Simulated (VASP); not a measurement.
# BN (P6_3/mmc) in VASP: a series of runs

Runs on BN. Level: PBE. Tasks: single point.

All numbers are computed with VASP 6.6.1; they aren't measurements. Logs are shortened: lines on timing, memory, paths and dates and some standing lists are left out, and cuts for length are marked.

### Step 1. The cell of the first run

Symmetry: P6_3/mmc, No. 194, hexagonal system. The conventional cell has a = 2.488 Å, b = 2.488 Å, c = 6.463 Å, α = 90.00°, β = 90.00°, γ = 120.00°. Within 1.9 Å of B (site symmetry -6m2) lie 3 N at 1.44 Å. N (site symmetry -6m2) has 3 B at 1.44 Å within 1.9 Å.

### Step 2. Single point, PBE (8.66 Å³/atom)

The input, INCAR:

```
SYSTEM = BN
PREC = Accurate
ENCUT = 600
EDIFF = 1E-6
ISMEAR = -1
SIGMA = 0.02
LREAL = .False.
LASPH = .True.
NELM = 120
ALGO = Normal
ISIF = 2
LWAVE = .False.
LCHARG = .False.
GGA = PE
NBANDS = 16
GGA_COMPAT = .False.
```

The input, KPOINTS:

```
Automatic mesh
0
Gamma
  13 13 5
  0 0 0
```

The input, POSCAR:

```
BN
1.0
    2.4881487161      0.0000000000      0.0000000000
   -1.2440743581      2.1547999966      0.0000000000
    0.0000000000      0.0000000000      6.4633091453
B N
2 2
Direct
    0.3333333333      0.6666666667      0.2500000000
    0.6666666667      0.3333333333      0.7500000000
    0.3333333333      0.6666666667      0.7500000000
    0.6666666667      0.3333333333      0.2500000000
```

Potentials or basis: VASP PAW PBE potentials, release 64 (B, N).

Started as:

```bash
cat potpaw_PBE.64/B/POTCAR potpaw_PBE.64/N/POTCAR > POTCAR
mpirun -np 1 vasp_std > vasp.out
```

OUTCAR:

```text
SYSTEM = BN
   PREC = Accurate
   ENCUT = 600
   EDIFF = 1E-6
   ISMEAR = -1
   LREAL = .False.
   LASPH = .True.
   NELM = 120
   ISIF = 2
   GGA = PE

 ion  position               nearest neighbor table
   1  0.333  0.667  0.250-   4 1.44   4 1.44   4 1.44
   2  0.667  0.333  0.750-   3 1.44   3 1.44   3 1.44
   3  0.333  0.667  0.750-   2 1.44   2 1.44   2 1.44
   4  0.667  0.333  0.250-   1 1.44   1 1.44   1 1.44

  LATTYP: Found a hexagonal cell.
 ALAT       =     2.4881487161
 C/A-ratio  =     2.5976377953

  Lattice vectors:

 A1 = (   2.4881487161,   0.0000000000,   0.0000000000)
 A2 = (  -1.2440743581,   2.1547999966,   0.0000000000)
 A3 = (   0.0000000000,   0.0000000000,   6.4633091453)

Analysis of symmetry for initial positions (statically):
=====================================================================
 Subroutine PRICEL returns:
 Original cell was already a primitive cell.

 Routine SETGRP: Setting up the symmetry group for a
 hexagonal supercell.

 Subroutine GETGRP returns: Found 24 space group operations
 (whereof 12 operations were pure point group operations)
 out of a pool of 24 trial point group operations.

The static configuration has the point symmetry D_3d.
 The point group associated with its full space group is D_6h.

Analysis of symmetry for dynamics (positions and initial velocities):
=====================================================================
 Subroutine PRICEL returns:
 Original cell was already a primitive cell.

 Routine SETGRP: Setting up the symmetry group for a
 hexagonal supercell.

 Subroutine GETGRP returns: Found 24 space group operations
 (whereof 12 operations were pure point group operations)
 out of a pool of 24 trial point group operations.

The dynamic configuration has the point symmetry D_3d.
 The point group associated with its full space group is D_6h.

 Subroutine INISYM returns: Found 24 space group operations
 (whereof 12 operations are pure point group operations),
 and found     1 'primitive' translations

----------------------------------------------------------------------------------------

                                     Primitive cell

  volume of cell :      34.6528

  direct lattice vectors                    reciprocal lattice vectors
     2.488148716  0.000000000  0.000000000     0.401905237  0.232040097  0.000000000
    -1.244074358  2.154799997  0.000000000     0.000000000  0.464080194  0.000000000
     0.000000000  0.000000000  6.463309145     0.000000000  0.000000000  0.154719506

  length of vectors
     2.488148716  2.488148716  6.463309145     0.464080194  0.464080194  0.154719506

  position of ions in fractional coordinates (direct lattice)
     0.333333333  0.666666667  0.250000000
     0.666666667  0.333333333  0.750000000
     0.333333333  0.666666667  0.750000000
     0.666666667  0.333333333  0.250000000

  ion indices of the primitive-cell ions
   primitive index   ion index
                 1           1
                 2           2
                 3           3
                 4           4

----------------------------------------------------------------------------------------

 KPOINTS: Automatic mesh

Automatic generation of k-mesh.
 Grid dimensions read from file:
 generate k-points for:   13   13    5

 Generating k-lattice:

  Cartesian coordinates                     Fractional coordinates (reciprocal lattice)
     0.030915787  0.017849238  0.000000000     0.076923077  0.000000000  0.000000000
     0.000000000  0.035698476  0.000000000     0.000000000  0.076923077  0.000000000
     0.000000000  0.000000000  0.030943901     0.000000000  0.000000000  0.200000000

  Length of vectors
     0.035698476  0.035698476  0.030943901

  Shift w.r.t. Gamma in fractional coordinates (k-lattice)
     0.000000000  0.000000000  0.000000000

 Subroutine IBZKPT returns following result:
 ===========================================

 Found     63 irreducible k-points:

 Following reciprocal coordinates:
            Coordinates               Weight
  0.000000  0.000000  0.000000      1.000000
  0.076923  0.000000  0.000000      6.000000
  0.153846  0.000000  0.000000      6.000000
  0.230769  0.000000  0.000000      6.000000
  0.307692  0.000000  0.000000      6.000000
  0.384615  0.000000  0.000000      6.000000
[... 16 lines left out ...]
  0.076923  0.000000  0.200000     12.000000
  0.153846  0.000000  0.200000     12.000000
 [... further k-points ...]
   k-points           NKPTS =     63   k-points in BZ     NKDIM =     63   number of bands    NBANDS=     16
   number of dos      NEDOS =    301   number of ions     NIONS =      4
   total plane-waves  NPLWV =  21600
   dimension x,y,z NGX =    20 NGY =   20 NGZ =   54
   dimension x,y,z NGXF=    40 NGYF=   40 NGZF=  108
   ions per type =               2   2
   NGX,Y,Z   is equivalent  to a cutoff of  13.36, 13.36, 13.89 a.u.
   NGXF,Y,Z  is equivalent  to a cutoff of  26.73, 26.73, 27.78 a.u.
 SYSTEM =  BN
   PREC   = accura    normal or accurate (medium, high low for compatibility)
   ISTART =      0    job   : 0-new  1-cont  2-samecut
   ICHARG =      2    charge: 1-file 2-atom 10-const
   ISPIN  =      1    spin polarized calculation?
   LNONCOLLINEAR =      F non collinear calculations
   LSORBIT =      F    spin-orbit coupling
   LASPH  =      T    aspherical Exc in radial PAW
   ENCUT  =  600.0 eV  44.10 Ry    6.64 a.u.   4.97  4.97 12.91*2*pi/ulx,y,z
   NELM   =    120;   NELMIN=  2; NELMDL= -5     # of ELM steps
   EDIFF  = 0.1E-05   stopping-criterion for ELM
   LREAL  =      F    real-space projection
   EDIFFG = 0.1E-04   stopping-criterion for IOM
   NSW    =      0    number of steps for IOM
   IBRION =     -1    ionic relax: 0-MD 1-quasi-New 2-CG
   NFREE  =      0    steps in history (QN), initial steepest desc. (CG)
   ISIF   =      2    stress and relaxation
   ISYM   =      2    0-nonsym 1-usesym 2-fastsym
   POTIM  = 0.5000    time-step for ionic-motion
   TEBEG  =    0.0;   TEEND  =   0.0 temperature during run
   PSTRESS=    0.0 pullay stress
   NELECT =      16.0000    total number of electrons
   NUPDOWN=      -1.0000    fix difference up-down
   EMIN   =  10.00;   EMAX   =-10.00  energy-range for DOS
   EFERMI =   0.00;   METHOD = LEGACY
   ISMEAR =    -1;   SIGMA  =   0.02  broadening in eV -4-tet -1-fermi 0-gaus
   EFERMI_NEDOS =   21; number of points for ismear=-14 and -15
   IALGO  =     38    algorithm
   IMIX   =      4    mixing-type and parameters
     AMIX     =   0.40;   BMIX     =  1.00
     AMIX_MAG =   1.60;   BMIX_MAG =  1.00
  volume/ion in A,a.u.               =       8.66        58.46
  Fermi-wavevector in a.u.,A,eV,Ry     =   1.265325  2.391117 21.783571  1.601047
  Thomas-Fermi vector in A             =   2.398584
   LORBIT       =      0    0 simple, 1 ext, 2 COOP (PROOUT), +10 PAW based schemes
   GGA     = PE    functional components
   LHFCALC =     F    Hartree Fock is set to
   AEXX    =    0.0000 exact exchange contribution
   IVDW    =     0    specifies the selected vdW correction
   LEPSILON=     F    determine dielectric tensor
   LRPA    =     F    only Hartree local field effects (RPA)
 non-spin polarized calculation
  energy-cutoff  :      600.00
  volume of cell :       34.65
 maximum number of plane-waves:      1179
 NGX is ok and might be reduce to    20

 number of electron      15.9999998 magnetization

 Free energy of the ion-electron system (eV)
  ---------------------------------------------------
  ext. energy  EPLUGINS =         0.00000000
  ---------------------------------------------------
  free energy    TOTEN  =       -35.11719652 eV

  energy without entropy =      -35.11719652  energy(sigma->0) =      -35.11719652

 E-fermi :   3.0901     XC(G=0): -10.2891

 val. band max:        2.6271706413   @ k =   0.3077   0.3077   0.0000
 cond. band min:       6.9104512396   @ k =   0.4615   0.0769   0.0000
 fundamental gap:      4.2832805984
 Fermi energy:         3.0901073836

 k-point     1 :       0.0000    0.0000    0.0000
  band No.  band energies     occupation
      1     -15.3666      2.00000
      2     -15.0083      2.00000
      3      -3.8549      2.00000
      4      -1.4503      2.00000
      5       1.2678      2.00000
      6       1.2678      2.00000
[... 8 lines left out ...]
     15      15.2698      0.00000
     16      15.8543      0.00000

 k-point     2 :       0.0769    0.0000    0.0000
  band No.  band energies     occupation
      1     -15.2486      2.00000
      2     -14.8950      2.00000
      3      -3.6929      2.00000
      4      -1.3062      2.00000
      5       0.7844      2.00000
      6       0.8283      2.00000
[... 8 lines left out ...]
     15      15.4007      0.00000
     16      15.6660      0.00000

 k-point     3 :       0.1538    0.0000    0.0000
  band No.  band energies     occupation
      1     -14.9000      2.00000
      2     -14.5604      2.00000
      3      -3.2119      2.00000
      4      -0.8812      2.00000
      5      -0.4704      2.00000
      6      -0.4190      2.00000
[... 8 lines left out ...]
     15      16.3556      0.00000
     16      16.6428      0.00000

 k-point     4 :       0.2308    0.0000    0.0000
  band No.  band energies     occupation
      1     -14.3388      2.00000
      2     -14.0239      2.00000
      3      -2.4290      2.00000
      4      -2.1169      2.00000
      5      -2.0438      2.00000
      6      -0.2251      2.00000
[... 8 lines left out ...]
     15      18.2663      0.00000
     16      18.4017      0.00000
[... 324 lines left out ...]
 k-point    22 :       0.0000    0.0000    0.2000
  band No.  band energies     occupation
      1     -15.3345      2.00000
      2     -15.0449      2.00000
      3      -3.6665      2.00000
      4      -1.7432      2.00000
      5       1.2724      2.00000
      6       1.2724      2.00000
[... 8 lines left out ...]
     15      15.4083      0.00000
     16      15.8277      0.00000

 k-point    23 :       0.0769    0.0000    0.2000
  band No.  band energies     occupation
      1     -15.2170      2.00000
      2     -14.9312      2.00000
      3      -3.5061      2.00000
      4      -1.5974      2.00000
      5       0.7896      2.00000
      6       0.8266      2.00000
[... 8 lines left out ...]
     15      15.4269      0.00000
     16      15.6430      0.00000

 k-point    24 :       0.1538    0.0000    0.2000
  band No.  band energies     occupation
      1     -14.8696      2.00000
      2     -14.5951      2.00000
      3      -3.0303      2.00000
      4      -1.1750      2.00000
      5      -0.4617      2.00000
      6      -0.4091      2.00000
[... 8 lines left out ...]
     15      16.2282      0.00000
     16      16.3416      0.00000

 [... further k-points ...]

------------------------ aborting loop because EDIFF is reached ----------------------------------------

  FORCE on cell =-STRESS in cart. coord.  units (eV):
  Direction    XX          YY          ZZ          XY          YZ          ZX
  --------------------------------------------------------------------------------------
  -------------------------------------------------------------------------------------
  Total        2.3821508      2.3821508      0.8249053     -0.0000000      0.0000000      0.0000000
  in kB      110.1391183    110.1391183     38.1396294     -0.0000000      0.0000000      0.0000000
  external PRESSURE =      86.1392887 kB  Pullay stress =       0.0000000 kB

 VOLUME and BASIS-vectors are now :
 -----------------------------------------------------------------------------
  energy-cutoff  :      600.00
  volume of cell :       34.65
      direct lattice vectors                 reciprocal lattice vectors
     2.488148716  0.000000000  0.000000000     0.401905237  0.232040097  0.000000000
    -1.244074358  2.154799997  0.000000000     0.000000000  0.464080194  0.000000000
     0.000000000  0.000000000  6.463309145     0.000000000  0.000000000  0.154719506

 POSITION                                       TOTAL-FORCE (eV/Angst)
 -----------------------------------------------------------------------------------
     -0.00000      1.43653      1.61583        -0.000000      0.000000      0.000000
      1.24407      0.71827      4.84748         0.000000     -0.000000      0.000000
     -0.00000      1.43653      4.84748         0.000000     -0.000000      0.000000
      1.24407      0.71827      1.61583        -0.000000      0.000000      0.000000
 -----------------------------------------------------------------------------------
    total drift:                               -0.000000      0.000000     -0.000000

  FREE ENERGIE OF THE ION-ELECTRON SYSTEM (eV)
  ---------------------------------------------------
  free  energy   TOTEN  =       -35.1171965175 eV

  energy  without entropy=      -35.1171965175  energy(sigma->0) =      -35.11719652
```

It took 20 s on 1 thread of Intel Xeon 8481C, shared host; peak memory 0.17 GiB.

Results:

* Free energy: -35.1172 eV
* Pressure: 8.6 GPa
* Band gap on the k mesh: 4.28 eV (least direct gap 4.66 eV)

Stress tensor (GPa, compression positive):
```
11.01  0.00  0.00
 0.00 11.01  0.00
 0.00  0.00  3.81
```

Caveat: the stress differs along the axes, from 4 to 11 GPa; this functional lacks dispersion, which binds layers or chains, so the pressure and a relaxed spacing across them are unreliable. A k mesh can miss the band edges.

### Step 3. Single point, PBE (z stretched by +3 %, then relaxed in part)

The input, INCAR:

```
PREC = Accurate
ENCUT = 600
EDIFF = 1E-6
ISMEAR = -1
SIGMA = 0.02
LREAL = F
LASPH = T
NELM = 120
ALGO = Normal
ISIF = 2
LWAVE = F
LCHARG = F
GGA = PE
NBANDS = 16
GGA_COMPAT = F
```

The input, KPOINTS:

```
regular mesh
0
Gamma
  13 13 5
```

The input, POSCAR:

```
BN
1.0
    2.5400000000      0.0000000000      0.0000000000
   -1.2700000000      2.1997045256      0.0000000000
    0.0000000000      0.0000000000      6.7959400000
B N
2 2
Direct
    0.3333333333      0.6666666667      0.2500000000
    0.6666666667      0.3333333333      0.7500000000
    0.3333333333      0.6666666667      0.7500000000
    0.6666666667      0.3333333333      0.2500000000
```

Potentials or basis: VASP PAW PBE potentials, release 64 (B, N).

Started as:

```bash
cat potpaw_PBE.64/B/POTCAR potpaw_PBE.64/N/POTCAR > POTCAR
mpirun -np 1 vasp_std > vasp.out
```

OUTCAR:

```text
PREC = Accurate
   ENCUT = 600
   EDIFF = 1E-6
   ISMEAR = -1
   LREAL = F
   LASPH = T
   NELM = 120
   ISIF = 2
   GGA = PE

 ion  position               nearest neighbor table
   1  0.333  0.667  0.250-   4 1.47   4 1.47   4 1.47
   2  0.667  0.333  0.750-   3 1.47   3 1.47   3 1.47
   3  0.333  0.667  0.750-   2 1.47   2 1.47   2 1.47
   4  0.667  0.333  0.250-   1 1.47   1 1.47   1 1.47

  LATTYP: Found a hexagonal cell.
 ALAT       =     2.5400000000
 C/A-ratio  =     2.6755669291

  Lattice vectors:

 A1 = (   2.5400000000,   0.0000000000,   0.0000000000)
 A2 = (  -1.2700000000,   2.1997045256,   0.0000000000)
 A3 = (   0.0000000000,   0.0000000000,   6.7959400000)

Analysis of symmetry for initial positions (statically):
=====================================================================
 Subroutine PRICEL returns:
 Original cell was already a primitive cell.

 Routine SETGRP: Setting up the symmetry group for a
 hexagonal supercell.

 Subroutine GETGRP returns: Found 24 space group operations
 (whereof 12 operations were pure point group operations)
 out of a pool of 24 trial point group operations.

[... 170 lines left out ...]
 cond. band min:       6.1999913342   @ k =   0.4615   0.0769   0.0000
 fundamental gap:      4.2493767414
 Fermi energy:         2.3574156330

 k-point     1 :       0.0000    0.0000    0.0000
  band No.  band energies     occupation
      1     -15.6144      2.00000
      2     -15.3648      2.00000
      3      -3.9981      2.00000
      4      -2.0735      2.00000
      5       0.5331      2.00000
      6       0.5331      2.00000
[... 433 lines left out ...]
      3      -3.2427      2.00000
      4      -1.7582      2.00000
      5      -1.1463      2.00000
      6      -1.1141      2.00000
[... 8 lines left out ...]
     15      14.9476      0.00000
     16      15.0285      0.00000

 [... further k-points ...]

------------------------ aborting loop because EDIFF is reached ----------------------------------------

  FORCE on cell =-STRESS in cart. coord.  units (eV):
  Direction    XX          YY          ZZ          XY          YZ          ZX
  --------------------------------------------------------------------------------------
  -------------------------------------------------------------------------------------
  Total       -2.5848597     -2.5848597      0.4559151      0.0000000     -0.0000000      0.0000000
  in kB     -109.0686539   -109.0686539     19.2374242      0.0000000     -0.0000000      0.0000000
  external PRESSURE =     -66.2999612 kB  Pullay stress =       0.0000000 kB

 VOLUME and BASIS-vectors are now :
 -----------------------------------------------------------------------------
  energy-cutoff  :      600.00
  volume of cell :       37.97
      direct lattice vectors                 reciprocal lattice vectors
     2.540000000  0.000000000  0.000000000     0.393700787  0.227303256  0.000000000
    -1.270000000  2.199704526  0.000000000     0.000000000  0.454606511  0.000000000
     0.000000000  0.000000000  6.795940000     0.000000000  0.000000000  0.147146679

 POSITION                                       TOTAL-FORCE (eV/Angst)
 -----------------------------------------------------------------------------------
     -0.00000      1.46647      1.69898        -0.000000      0.000000      0.000000
      1.27000      0.73323      5.09695         0.000000      0.000000      0.000000
     -0.00000      1.46647      5.09695         0.000000     -0.000000      0.000000
      1.27000      0.73323      1.69898        -0.000000      0.000000     -0.000000
 -----------------------------------------------------------------------------------
    total drift:                               -0.000000      0.000000      0.000000

  FREE ENERGIE OF THE ION-ELECTRON SYSTEM (eV)
  ---------------------------------------------------
  free  energy   TOTEN  =       -35.1492413664 eV

  energy  without entropy=      -35.1492413663  energy(sigma->0) =      -35.14924137
```

stdout:

```text
POSCAR found type information on POSCAR B N
 POSCAR found :  2 types and       4 ions
 scaLAPACK will be used
 LDA part: xc-table for (Slater+PW92), standard interpolation
 POSCAR, INCAR and KPOINTS ok, starting setup
 FFT: planning ... GRIDC
 FFT: planning ... GRID_SOFT
 FFT: planning ... GRID
 WAVECAR not read
 entering main loop
```

Wall time 27 s (1 thread of Intel Xeon 8481C, shared host); peak memory 0.17 GiB.

Results:

```
Free energy            : -35.1492 eV
Pressure               : -6.6 GPa
Band gap on the k mesh : 4.25 eV (least direct gap 4.58 eV)
```

Caveat: the cell differs from its parent crystal (z stretched by +3 %, then relaxed in part); the stress differs along the axes, from -11 to 2 GPa; this functional lacks dispersion, which binds layers or chains, so the pressure and a relaxed spacing across them are unreliable. A k mesh can miss the band edges.

[end of part 1 of 2]
